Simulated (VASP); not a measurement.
# Cr in VASP: notebook, part 2 of 2

VASP 6.6.1.

### Step 4. Relaxation of cell and atoms, PBEsol

The input, INCAR:

```
SYSTEM = Cr
PREC = Accurate
ENCUT = 600
EDIFF = 1E-6
ISMEAR = 0
SIGMA = 0.1
LREAL = .FALSE.
LASPH = .TRUE.
NELM = 80
ALGO = Normal
ISIF = 3
LWAVE = .FALSE.
LCHARG = .FALSE.
GGA = PS
IBRION = 2
NSW = 100
EDIFFG = -0.01
```

The input, KPOINTS:

```
regular mesh
0
G
  28 28 28
  0 0 0
```

The input, POSCAR:

```
Cr
1.0
   -1.4059415580      1.4059415580      1.4059415580
    1.4059415580     -1.4059415580      1.4059415580
    1.4059415580      1.4059415580     -1.4059415580
Cr
1
Direct
    0.0000000000      0.0000000000      0.0000000000
```

Potentials or basis: VASP PAW PBE potentials, release 64 (Cr_pv).

The run is started by

```bash
$ cat potpaw_PBE.64/Cr_pv/POTCAR > POTCAR
$ mpirun -np 1 vasp_std > vasp.out
```

OUTCAR:

```text
SYSTEM = Cr
   PREC = Accurate
   ENCUT = 600
   EDIFF = 1E-6
   ISMEAR = 0
   LREAL = .FALSE.
   LASPH = .TRUE.
   NELM = 80
   ISIF = 3
   GGA = PS
   IBRION = 2
   NSW = 100
   EDIFFG = -0.01

 ion  position               nearest neighbor table
   1  0.000  0.000  0.000-

  LATTYP: Found a body centered cubic cell.
 ALAT       =     2.8118831160

  Lattice vectors:

 A1 = (  -1.4059415580,   1.4059415580,   1.4059415580)
 A2 = (   1.4059415580,  -1.4059415580,   1.4059415580)
 A3 = (   1.4059415580,   1.4059415580,  -1.4059415580)

Analysis of symmetry for initial positions (statically):
=====================================================================
 Subroutine PRICEL returns:
 Original cell was already a primitive cell.

 Routine SETGRP: Setting up the symmetry group for a
 body centered cubic supercell.

 Subroutine GETGRP returns: Found 48 space group operations
 (whereof 48 operations were pure point group operations)
 out of a pool of 48 trial point group operations.

The static configuration has the point symmetry O_h .
[... 165 lines left out ...]
 Fermi energy:        11.4102565916

 k-point     1 :       0.0000    0.0000    0.0000
  band No.  band energies     occupation
      1     -31.1490      2.00000
      2     -31.1490      2.00000
      3     -31.1490      2.00000
      4       3.3594      2.00000
      5      10.4179      2.00000
      6      10.4179      2.00000
      7      10.4179      2.00000
      8      12.5486      0.00000
      9      12.5486      0.00000
     10      18.4872      0.00000
[... 287 lines left out ...]
 k-point    24 :       0.3214    0.0357    0.0000
  band No.  band energies     occupation
      1     -31.9592      2.00000
      2     -31.4024      2.00000
      3     -31.1605      2.00000
      4       6.6412      2.00000
      5       9.1306      2.00000
      6      10.5053      2.00000
      7      12.3879      0.00000
      8      12.8131      0.00000
      9      13.3503      0.00000
     10      18.4865      0.00000

 [... further k-points ...]

------------------------ aborting loop because EDIFF is reached ----------------------------------------

  FORCE on cell =-STRESS in cart. coord.  units (eV):
  Direction    XX          YY          ZZ          XY          YZ          ZX
  --------------------------------------------------------------------------------------
  -------------------------------------------------------------------------------------
  Total        0.0069406      0.0069406      0.0069406     -0.0000000     -0.0000000     -0.0000000
  in kB        1.0003290      1.0003290      1.0003290     -0.0000000     -0.0000000     -0.0000000
  external PRESSURE =       1.0003290 kB  Pullay stress =       0.0000000 kB

 VOLUME and BASIS-vectors are now :
 -----------------------------------------------------------------------------
  energy-cutoff  :      600.00
  volume of cell :       11.12
      direct lattice vectors                 reciprocal lattice vectors
    -1.405941558  1.405941558  1.405941558     0.000000000  0.355633559  0.355633559
     1.405941558 -1.405941558  1.405941558     0.355633559  0.000000000  0.355633559
     1.405941558  1.405941558 -1.405941558     0.355633559  0.355633559  0.000000000

 POSITION                                       TOTAL-FORCE (eV/Angst)
 -----------------------------------------------------------------------------------
      0.00000      0.00000      0.00000        -0.000000      0.000000     -0.000000
 -----------------------------------------------------------------------------------
    total drift:                                0.000000     -0.000000      0.000000

  FREE ENERGIE OF THE ION-ELECTRON SYSTEM (eV)
  ---------------------------------------------------
  free  energy   TOTEN  =       -10.2446359977 eV

  energy  without entropy=      -10.2416649436  energy(sigma->0) =      -10.24315047

 reached required accuracy - stopping structural energy minimisation
```

CONTCAR:

```text
Cr
   1.00000000000000
    -1.4059415580000001    1.4059415580000001    1.4059415580000001
     1.4059415580000001   -1.4059415580000001    1.4059415580000001
     1.4059415580000001    1.4059415580000001   -1.4059415580000001
  Cr
     1
Direct
     0.0000000000000000    0.0000000000000000    0.0000000000000000

  0.00000000E+00  0.00000000E+00  0.00000000E+00
```

Wall time 24 s (1 thread of Intel Xeon 6975P-C (Granite Rapids), shared host); peak memory 0.2 GiB.

What came out:

| Item | Value |
| --- | --- |
| Free energy | -10.2446 eV |
| Pressure after relaxing | 0.1 GPa |
| Band gap on the k mesh | zero (bands 6 and 7 overlap by 3.56 eV) |

Final structure:
```yaml
crystal:
  lattice:
    - [-1.40594, 1.40594, 1.40594]
    - [1.40594, -1.40594, 1.40594]
    - [1.40594, 1.40594, -1.40594]
  atoms:
    - { symbol: Cr, position: [0.00000, 0.00000, 0.00000] }
```

Levels at points of the mesh, in eV from the Fermi level:
| k point | band 2 | band 3 | band 4 | band 5 | band 6 | band 7 | band 8 | band 9 | band 10 |
| --- | --- | --- | --- | --- | --- | --- | --- | --- | --- |
| (0.00, 0.00, 0.00) | -42.56 | -42.56 | -8.05 | -0.99 | -0.99 | -0.99 | 1.14 | 1.14 | 7.08 |
| (0.50, 0.00, 0.00) | -42.89 | -42.57 | -4.68 | -2.63 | 1.16 | 1.18 | 1.50 | 2.99 | 7.07 |
| (0.50, 0.50, 0.50) | -43.27 | -43.27 | -4.62 | -4.62 | 2.57 | 2.57 | 2.57 | 7.08 | 10.89 |

Caveat: the PAW data sets were made with another functional, which shifts forces and pressure a little; the run has no spin polarisation.

### Step 5. The runs side by side

```tsv
task	cell	k mesh	cutoff (eV)	gap on the mesh (eV)	pressure (GPa)
single point	a = 2.426, b = 2.426, c = 8.005 Å, angles 90.0, 90.0, 70.7°, 4 atoms, atomic positions A	6 × 6 × 4	520	none	-0.5
single point	a = 2.437 Å, angles 109.5°, 1 atom, atomic positions B	28 × 28 × 28	520	none	-0.6
relaxation of cell and atoms	relaxed from a = 2.435 Å, angles 109.5°, 1 atom, atomic positions B	28 × 28 × 28	600	none	0.1
```

Alike in all rows: level PBEsol; potentials or basis VASP PAW PBE potentials, release 64 (Cr_pv); no spin polarisation; smearing gaussian 0.1 eV.

Caveats: some runs use coarse meshes; the PAW data sets were made with another functional, which shifts forces and pressure a little; the run has no spin polarisation; an empty level that is flat over the whole mesh can mark a ghost state of the potentials, or a narrow d or f band (at least some runs).

Total energies depend on the potentials used, so only differences within one code and one set of settings carry meaning.
